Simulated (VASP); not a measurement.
Runs of VASP 6.6.1 on Al2GaN3. The structure is that of space group P3m1 (No. 156), or close to it. The cells are those of the table. 

| task | cell | k mesh | cutoff (eV) | smearing | gap on the mesh (eV) | pressure (GPa) | relaxed volume (Å³/atom) | largest force (eV/Å) |
| --- | --- | --- | --- | --- | --- | --- | --- | --- |
| relaxation of cell and atoms | relaxed from a = 3.362, b = 3.362, c = 8.236 Å, angles 90.0, 90.0, 120.0°, 6 atoms | 6 × 6 × 2 | 600 | gaussian 0.1 eV | (b) | 0.0 | 11.01 | 0.01 |
| single point | a = 3.148, b = 3.148, c = 7.711 Å, angles 90.0, 90.0, 120.0°, 6 atoms | 12 × 12 × 4 | 520 | gaussian 0.02 eV | 2.82 | -0.2 | - | 0.02 |
| relaxation of cell and atoms | relaxed from a = 3.148, b = 3.148, c = 7.710 Å, angles 90.0, 90.0, 120.0°, 6 atoms | 12 × 12 × 4 | 600 | gaussian 0.02 eV | 2.84 | 0.0 | 11.01 | 0.01 |
| single point | a = 3.362, b = 3.362, c = 8.236 Å, angles 90.0, 90.0, 120.0°, 6 atoms | 6 × 6 × 2 | 520 | gaussian 0.1 eV | 1.50 | -24.4 | - | (a) |
| single point | a = 3.148, b = 3.148, c = 7.710 Å, angles 90.0, 90.0, 120.0°, 6 atoms | 6 × 6 × 2 | 520 | gaussian 0.1 eV | 2.82 | -0.2 | - | 0.02 |

Alike in all rows: level PBE; potentials or basis VASP PAW PBE potentials, release 64 (Al, Ga_d, N); no spin polarisation.

Question: Fill in the values left out.

Answer: (a) 0.78; (b) 2.83.

Caveats: the volume moved by over 15 % at a fixed basis, so the end points are rough (some runs).

A k mesh can miss the band edges, and the runs leave out spin-orbit coupling on Ga.

Wall-clock times with 6 atoms in the input: PBE single point (3 runs), 37 s to 3.7 min each; PBE cell relaxation (2 runs), 5.5 to 6.1 min each. They ran on one MPI rank of AMD EPYC 7R13. Launch command: `mpirun -np 1 vasp_std > vasp.out`. Each time covers all that its run computed. The hosts were shared with other jobs.
